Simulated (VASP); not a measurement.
Wanted: the native input for a VASP 6.6.1 run.

- Task: single point
- Functional: PBE
- Potentials or basis: VASP PAW PBE potentials, release 64 (C)
- Cutoff: 600 eV
- k mesh: 9 × 9 × 9
- Occupations: gaussian, width 0.02 eV
- Spin: no spin polarisation
- Dipole correction: no
- Further INCAR settings: ALGO = Normal; EDIFF = 1e-06; NBANDS = 11

The structure of C lies in POSCAR:

```
C
1.0
    0.0249727587      1.8090326774      1.8090326774
    1.8090326774      0.0249727587      1.8090326774
    1.8090326774      1.8090326774      0.0249727587
C
2
Direct
    0.0000383549      0.0000383549      0.0000383549
    0.2499616451      0.2499616451      0.2499616451
```

This cell differs from its parent crystal: strained cell.

These files were run (other wordings do the same):

INCAR

```
ALGO = Normal
EDIFF = 1E-6
ENCUT = 600
GGA = PE
GGA_COMPAT = F
ISIF = 2
ISMEAR = 0
LASPH = T
LCHARG = F
LREAL = F
LWAVE = F
NBANDS = 11
NELM = 120
PREC = Accurate
SIGMA = 0.02
```

KPOINTS

```
k-points
0
Gamma
  9 9 9
```

Potentials or basis: VASP PAW PBE potentials, release 64 (C).

Command:

```bash
$ cat potpaw_PBE.64/C/POTCAR > POTCAR
$ mpirun -np 1 vasp_std > vasp.out
```

It gave:

| Quantity | Value |
| --- | --- |
| Pressure | -7.3 GPa |
| Largest force | 0.008 eV/Å |
| Band gap on the k mesh | 4.08 eV (least direct gap 5.09 eV) |

Caveat: the cell differs from its parent crystal (strained cell); the cell stands under tension.

Run time: 9.5 s on 1 thread of Intel(R) Xeon(R) Processor (Emerald Rapids), on a shared host, peak memory 0.12 GiB.
